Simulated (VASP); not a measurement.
# Bi2Te3 (P-1) in VASP: notebook

Bi2Te3 is run at these levels: PBE; tasks: electric field gradients.

Program: VASP 6.6.1. These are calculated values, not measurements. Logs are shortened: lines on timing, memory, paths and dates and some standing lists are left out, and cuts for length are marked.

**1. The cell of the first run**

The typed cell holds 5 atoms: a = 10.370 Å, b = 10.513 Å, c = 10.552 Å, α = 24.35°, β = 23.87°, γ = 24.24°.

**2. Electric field gradients, PBE (equal xy, yz and zx shear strains of -3 %)**

The input, INCAR:

```
PREC     = Accurate       # precision mode
ENCUT    = 520            # plane-wave cutoff, eV
EDIFF    = 1E-8           # SCF threshold, eV
ISMEAR   = -1             # smearing method
SIGMA    = 0.08           # smearing width, eV
LREAL    = F              # projectors in reciprocal space
LASPH    = T              # aspherical terms in the spheres
NELM     = 100            # most SCF steps
ALGO     = Normal         # electronic algorithm
ISIF     = 2              # what is computed and relaxed
LWAVE    = F              # write WAVECAR
LCHARG   = F              # write CHGCAR
GGA      = PE             # functional
LEFG     = T            
NBANDS   = 32             # bands
KPAR     = 4
```

The input, KPOINTS:

```
Automatic mesh
0
Gamma
  7 7 7
```

The input, POSCAR:

```
Bi2Te3
1.0
    2.0215235665      1.0807494043     10.1137830497
   -2.3644775503      1.1465394211     10.1795730664
   -0.1145011661     -2.6847439754     10.2036538839
Bi Te
2 3
Direct
    0.4000000000      0.4000000000      0.4000000000
    0.6000000000      0.6000000000      0.6000000000
    0.0000000000      0.0000000000      0.0000000000
    0.2095000000      0.2095000000      0.2095000000
    0.7905000000      0.7905000000      0.7905000000
```

Potentials or basis: VASP PAW PBE potentials, release 64 (Bi_d, Te).

Launch:

```
> cat potpaw_PBE.64/Bi_d/POTCAR potpaw_PBE.64/Te/POTCAR > POTCAR
> mpirun -np 4 vasp_std > vasp.out
```

OUTCAR:

```text
PREC = Accurate
   ENCUT = 520
   EDIFF = 1E-8
   ISMEAR = -1
   LREAL = F
   LASPH = T
   NELM = 100
   ISIF = 2
   GGA = PE

 ion  position               nearest neighbor table
   1  0.400  0.400  0.400-   5 3.03   5 3.09   5 3.11   3 3.20   3 3.26   3 3.29
   2  0.600  0.600  0.600-   4 3.03   4 3.09   4 3.11   3 3.20   3 3.26   3 3.29
   3  0.000  0.000  0.000-   2 3.20   1 3.20   2 3.26   1 3.26   2 3.29   1 3.29
   4  0.209  0.209  0.209-   2 3.03   2 3.09   2 3.11   5 3.58   5 3.64
   5  0.791  0.791  0.791-   1 3.03   1 3.09   1 3.11   4 3.58   4 3.64

  LATTYP: Found a triclinic cell.
 ALAT       =     4.3869878561
 B/A-ratio  =     1.0128051678
 C/A-ratio  =     2.3638777548
 COS(alpha) =     0.0141344231
 COS(beta)  =     0.1787014959
 COS(gamma) =     0.5191268021

  Lattice vectors:

 A1 = (  -4.3860011168,   0.0657900168,   0.0657900167)
 A2 = (  -2.2499763842,   3.8312833965,  -0.0240808175)
 A3 = (  -2.0215235665,  -1.0807494043, -10.1137830497)

Analysis of symmetry for initial positions (statically):
=====================================================================
 Subroutine PRICEL returns:
 Original cell was already a primitive cell.

 Routine SETGRP: Setting up the symmetry group for a
 triclinic supercell.

 Subroutine GETGRP returns: Found  2 space group operations
 (whereof  2 operations were pure point group operations)
 out of a pool of  2 trial point group operations.

The static configuration has the point symmetry S_2 .

Analysis of symmetry for dynamics (positions and initial velocities):
=====================================================================
 Subroutine PRICEL returns:
 Original cell was already a primitive cell.

 Routine SETGRP: Setting up the symmetry group for a
 triclinic supercell.

 Subroutine GETGRP returns: Found  2 space group operations
 (whereof  2 operations were pure point group operations)
 out of a pool of  2 trial point group operations.

The dynamic configuration has the point symmetry S_2 .

 Subroutine INISYM returns: Found  2 space group operations
 (whereof  2 operations are pure point group operations),
 and found     1 'primitive' translations

----------------------------------------------------------------------------------------
[... 151 lines left out ...]
 fundamental gap:      0.2345352532
 Fermi energy:         6.3619419867

 k-point     1 :       0.0000    0.0000    0.0000
  band No.  band energies     occupation
      1     -16.9903      2.00000
      2     -16.9892      2.00000
      3     -16.9877      2.00000
      4     -16.9869      2.00000
      5     -16.9798      2.00000
      6     -16.9794      2.00000
[... 829 lines left out ...]
     31      11.2452      0.00000
     32      11.7393      0.00000

 [... further k-points ...]

------------------------ aborting loop because EDIFF is reached ----------------------------------------

  FORCE on cell =-STRESS in cart. coord.  units (eV):
  Direction    XX          YY          ZZ          XY          YZ          ZX
  --------------------------------------------------------------------------------------
  -------------------------------------------------------------------------------------
  Total        1.1993963      3.1125860      1.9500314      0.1429878      1.8017228      0.7852550
  in kB       11.3544305     29.4661920     18.4605335      1.3536354     17.0565281      7.4338426
  external PRESSURE =      19.7603853 kB  Pullay stress =       0.0000000 kB

 VOLUME and BASIS-vectors are now :
 -----------------------------------------------------------------------------
  energy-cutoff  :      520.00
  volume of cell :      169.24
      direct lattice vectors                 reciprocal lattice vectors
     2.021523566  1.080749404 10.113783050     0.230607404  0.135668149  0.038284233
    -2.364477550  1.146539421 10.179573066    -0.225597251  0.128720870  0.031336954
    -0.114501166 -2.684743975 10.203653884    -0.003511444 -0.262890310  0.028794073

 POSITION                                       TOTAL-FORCE (eV/Angst)
 -----------------------------------------------------------------------------------
     -0.18298     -0.18298     12.19880        -0.038816     -0.082066      0.031918
     -0.27447     -0.27447     18.29821         0.038816      0.082066     -0.031918
      0.00000      0.00000      0.00000        -0.000000      0.000000      0.000000
     -0.09584     -0.09584      6.38912        -0.096007     -0.208989      0.024105
     -0.36162     -0.36162     24.10789         0.096007      0.208989     -0.024105
 -----------------------------------------------------------------------------------
    total drift:                               -0.000000     -0.000000     -0.000000

  FREE ENERGIE OF THE ION-ELECTRON SYSTEM (eV)
  ---------------------------------------------------
  free  energy   TOTEN  =       -18.2930526666 eV

  energy  without entropy=      -18.2910470639  energy(sigma->0) =      -18.29204987

 Electric field gradients (V/A^2)
---------------------------------------------------------------------
 ion       V_xx      V_yy      V_zz      V_xy      V_xz      V_yz
---------------------------------------------------------------------
   1      18.582   -44.882    26.300    -1.558   -25.872   -54.518
   2      18.582   -44.882    26.300    -1.558   -25.872   -54.518
   3     -46.209   -47.539    93.748   -20.599   -15.931   -18.290
   4      -2.095    -8.277    10.371   -14.975   -18.881   -21.216
   5      -2.095    -8.277    10.371   -14.975   -18.881   -21.216
---------------------------------------------------------------------

 Electric field gradients after diagonalization (V/A^2)
 (convention: |V_zz| > |V_xx| > |V_yy|)
----------------------------------------------------------------------
 ion       V_xx      V_yy      V_zz     asymmetry (V_yy - V_xx)/ V_zz
----------------------------------------------------------------------
   1      66.267    10.181   -76.449       0.734
   2      66.267    10.181   -76.449       0.734
   3     -71.045   -26.276    97.322       0.460
   4      27.309    10.047   -37.356       0.462
   5      27.309    10.047   -37.356       0.462
----------------------------------------------------------------------

           NMR quadrupolar parameters

 Cq : quadrupolar parameter    Cq=e*Q*V_zz/h
 eta: asymmetry parameters     (V_yy - V_xx)/ V_zz
 Q  : nuclear electric quadrupole moment in mb (millibarn)
----------------------------------------------------------------------
 ion       Cq(MHz)       eta       Q (mb)
----------------------------------------------------------------------
   1      -0.185       0.734       1.000
   2      -0.185       0.734       1.000
   3       0.235       0.460       1.000
   4      -0.090       0.462       1.000
   5      -0.090       0.462       1.000
----------------------------------------------------------------------
```

stdout:

```text
POSCAR found type information on POSCAR BiTe
 POSCAR found :  2 types and       5 ions
 scaLAPACK will be used
 LDA part: xc-table for (Slater+PW92), standard interpolation
 POSCAR, INCAR and KPOINTS ok, starting setup
 FFT: planning ... GRIDC
 FFT: planning ... GRID_SOFT
 FFT: planning ... GRID
 WAVECAR not read
 entering main loop
ion   1
     0.0000690    -0.1053395    -0.0061641     0.3010590    -0.0678914    -0.0430139
     0.0000950    -0.1053395    -0.0061641     0.3010590    -0.0678914    -0.0430139
     0.0001308    -0.1053395    -0.0061641     0.3010590    -0.0678914    -0.0430139
     0.0001801    -0.1053394    -0.0061641     0.3010590    -0.0678914    -0.0430139

     0.0000690     1.4591232    49.8740250   -20.8569958    23.6845226   -29.0105827
     0.0000950     1.4552028    49.8348044   -20.8326943    23.6641004   -28.9890104
     0.0001308     1.4491870    49.7758644   -20.7958095    23.6333415   -28.9566441
     0.0001801     1.4399992    49.6876779   -20.7400734    23.5872166   -28.9082958
[... 34 lines left out ...]
ion   5
     0.0000585     0.0407060     0.1914826    -0.0346282     0.1098560    -0.0836674
     0.0000806     0.0407060     0.1914826    -0.0346282     0.1098560    -0.0836674
     0.0001110     0.0407060     0.1914826    -0.0346282     0.1098560    -0.0836674
     0.0001528     0.0407060     0.1914826    -0.0346282     0.1098560    -0.0836674

     0.0000585    13.6842597    19.5336731    -8.2664756    17.3166576    -2.9100344
     0.0000806    13.6826179    19.5314989    -8.2650616    17.3146527    -2.9097624
     0.0001110    13.6800165    19.5280600    -8.2627937    17.3114788    -2.9093338
     0.0001528    13.6759119    19.5226442    -8.2591708    17.3064757    -2.9086613
```

It took 54 min on 4 MPI ranks of AMD EPYC 7R43 (Zen 3), shared host; peak memory 1.4 GiB.

What came out:

* Free energy: -18.2931 eV
* Pressure: 2.0 GPa
* Largest force: 0.231 eV/Å
* Band gap on the k mesh: 0.23 eV
* Largest electric field gradient by atom: Bi -76.4; Te +97.3, -37.4 (each value once) V/Å²

Forces in eV/Å, atoms in the order of the input:
```
Bi  -0.039 -0.082  0.032
Bi   0.039  0.082 -0.032
Te   0.000  0.000  0.000
Te  -0.096 -0.209  0.024
Te   0.096  0.209 -0.024
```

Electric field gradients, principal values (V/Å²):
```tsv
atom	least	middle	greatest (by size)
1 Bi	10.181	66.267	-76.449
2 Bi	10.181	66.267	-76.449
3 Te	-26.276	-71.045	97.322
4 Te	10.047	27.309	-37.356
5 Te	10.047	27.309	-37.356
```

Caveat: the cell differs from its parent crystal (equal xy, yz and zx shear strains of -3 %); without QUAD_EFG the Cq values of the log hold for a quadrupole moment of 1 mb, not for the nuclei; spin-orbit coupling is left out, which moves the levels of the heavy elements. A k mesh can miss the band edges.

**3. Electric field gradients, PBE (equal xy, yz and zx shear strains of -2 %)**

The input, INCAR:

```
SYSTEM = Bi2Te3
ALGO     = Normal         ! electronic algorithm
EDIFF    = 1E-8           ! SCF threshold, eV
ENCUT    = 520            ! plane-wave cutoff, eV
GGA      = PE             ! functional
ISIF     = 2              ! what is computed and relaxed
ISMEAR   = -1             ! smearing method
KPAR     = 4            
LASPH    = .True.         ! aspherical terms in the spheres
LCHARG   = .False.        ! write CHGCAR
LEFG     = .True.       
LREAL    = .False.        ! projectors in reciprocal space
LWAVE    = .False.        ! write WAVECAR
NBANDS   = 32             ! bands
NELM     = 80             ! most SCF steps
PREC     = Accurate       ! precision mode
SIGMA    = 0.08           ! smearing width, eV
```

The input, KPOINTS:

```
k-points
0
Gamma
  7 7 7
  0 0 0
```

Edit POSCAR of step 2 so:

```diff
@@ -2,5 +2,5 @@
 1.0
-    2.0215235665      1.0807494043     10.1137830497
-   -2.3644775503      1.1465394211     10.1795730664
-   -0.1145011661     -2.6847439754     10.2036538839
+    2.0786825638      1.1425427571     10.1310786998
+   -2.3073185530      1.1864027683     10.1749387110
+   -0.0763341108     -2.6339156254     10.1909925892
 Bi Te
```

Potentials or basis: VASP PAW PBE potentials, release 64 (Bi_d, Te).

Launch:

```
> cat potpaw_PBE.64/Bi_d/POTCAR potpaw_PBE.64/Te/POTCAR > POTCAR
> mpirun -np 4 vasp_std > vasp.out
```

OUTCAR:

```text
SYSTEM = Bi2Te3
   EDIFF = 1E-8
   ENCUT = 520
   GGA = PE
   ISIF = 2
   ISMEAR = -1
   LASPH = .True.
   LREAL = .False.
   NELM = 80
   PREC = Accurate

 ion  position               nearest neighbor table
   1  0.400  0.400  0.400-   5 3.05   5 3.08   5 3.10   3 3.22   3 3.25   3 3.27
   2  0.600  0.600  0.600-   4 3.05   4 3.08   4 3.10   3 3.22   3 3.25   3 3.27
   3  0.000  0.000  0.000-   2 3.22   1 3.22   2 3.25   1 3.25   2 3.27   1 3.27
   4  0.209  0.209  0.209-   2 3.05   2 3.08   2 3.10   5 3.60   5 3.64   5 3.67
   5  0.791  0.791  0.791-   1 3.05   1 3.08   1 3.10   4 3.60   4 3.64   4 3.67

  LATTYP: Found a triclinic cell.
 ALAT       =     4.3864396950
 B/A-ratio  =     1.0085784349
 C/A-ratio  =     2.3720947870
 COS(alpha) =     0.0094557751
 COS(beta)  =     0.1889226525
 COS(gamma) =     0.5128311706

  Lattice vectors:

 A1 = (  -4.3860011168,   0.0438600112,   0.0438600112)
[... 1053 lines left out ...]
     -0.12199     -0.12199     12.19880        -0.026455     -0.054504      0.029063
     -0.18298     -0.18298     18.29821         0.026455      0.054504     -0.029063
      0.00000      0.00000      0.00000        -0.000000      0.000000      0.000000
     -0.06389     -0.06389      6.38912        -0.065306     -0.137910      0.027154
     -0.24108     -0.24108     24.10789         0.065306      0.137910     -0.027154
 -----------------------------------------------------------------------------------
    total drift:                               -0.000000     -0.000000     -0.000000

  FREE ENERGIE OF THE ION-ELECTRON SYSTEM (eV)
  ---------------------------------------------------
  free  energy   TOTEN  =       -18.3169681787 eV

  energy  without entropy=      -18.3153211708  energy(sigma->0) =      -18.31614467

 Electric field gradients (V/A^2)
---------------------------------------------------------------------
 ion       V_xx      V_yy      V_zz      V_xy      V_xz      V_yz
---------------------------------------------------------------------
   1       7.853   -34.304    26.451    -0.926   -17.365   -36.346
   2       7.853   -34.304    26.451    -0.926   -17.365   -36.346
   3     -46.590   -47.360    93.950   -13.709   -10.626   -12.154
   4      -2.982    -6.864     9.847    -9.978   -12.600   -14.148
   5      -2.982    -6.864     9.847    -9.978   -12.600   -14.148
---------------------------------------------------------------------

 Electric field gradients after diagonalization (V/A^2)
 (convention: |V_zz| > |V_xx| > |V_yy|)
----------------------------------------------------------------------
 ion       V_xx      V_yy      V_zz     asymmetry (V_yy - V_xx)/ V_zz
----------------------------------------------------------------------
   1      49.223     3.233   -52.456       0.877
   2      49.223     3.233   -52.456       0.877
   3     -62.353   -33.266    95.619       0.304
   4      20.075     5.218   -25.292       0.587
   5      20.075     5.218   -25.292       0.587
----------------------------------------------------------------------

           NMR quadrupolar parameters

 Cq : quadrupolar parameter    Cq=e*Q*V_zz/h
 eta: asymmetry parameters     (V_yy - V_xx)/ V_zz
 Q  : nuclear electric quadrupole moment in mb (millibarn)
----------------------------------------------------------------------
 ion       Cq(MHz)       eta       Q (mb)
----------------------------------------------------------------------
   1      -0.127       0.877       1.000
   2      -0.127       0.877       1.000
   3       0.231       0.304       1.000
   4      -0.061       0.587       1.000
   5      -0.061       0.587       1.000
----------------------------------------------------------------------
```

Wall time 36 min (4 MPI ranks of Oxide Virtual Turin-like, shared host); peak memory 1.5 GiB.

Results:

| Property | Result |
| --- | --- |
| Free energy | -18.3170 eV |
| Pressure | 1.9 GPa |
| Largest force | 0.155 eV/Å |
| Band gap on the k mesh | 0.26 eV |
| Largest electric field gradient by atom | Bi -52.5; Te +95.6, -25.3 (each value once) V/Å² |

Forces in eV/Å, atoms in the order of the input:
```
Bi  -0.026 -0.055  0.029
Bi   0.026  0.055 -0.029
Te   0.000  0.000  0.000
Te  -0.065 -0.138  0.027
Te   0.065  0.138 -0.027
```

Stress tensor (GPa, compression positive):
```
1.40 0.09 0.51
0.09 2.58 1.13
0.51 1.13 1.79
```

Levels at points of the mesh, in eV from the valence-band top:
```
           k point  band 22  band 23  band 24  band 25  band 26  band 27
(0.00, 0.00, 0.00)    -0.91    -0.84     0.00     0.26     0.61     0.70
```

Electric field gradients, principal values (V/Å²):
| atom | least | middle | greatest (by size) |
| --- | --- | --- | --- |
| 1 Bi | 3.233 | 49.223 | -52.456 |
| 2 Bi | 3.233 | 49.223 | -52.456 |
| 3 Te | -33.266 | -62.353 | 95.619 |
| 4 Te | 5.218 | 20.075 | -25.292 |
| 5 Te | 5.218 | 20.075 | -25.292 |

Caveat: the cell differs from its parent crystal (equal xy, yz and zx shear strains of -2 %); without QUAD_EFG the Cq values of the log hold for a quadrupole moment of 1 mb, not for the nuclei; spin-orbit coupling is left out, which moves the levels of the heavy elements.
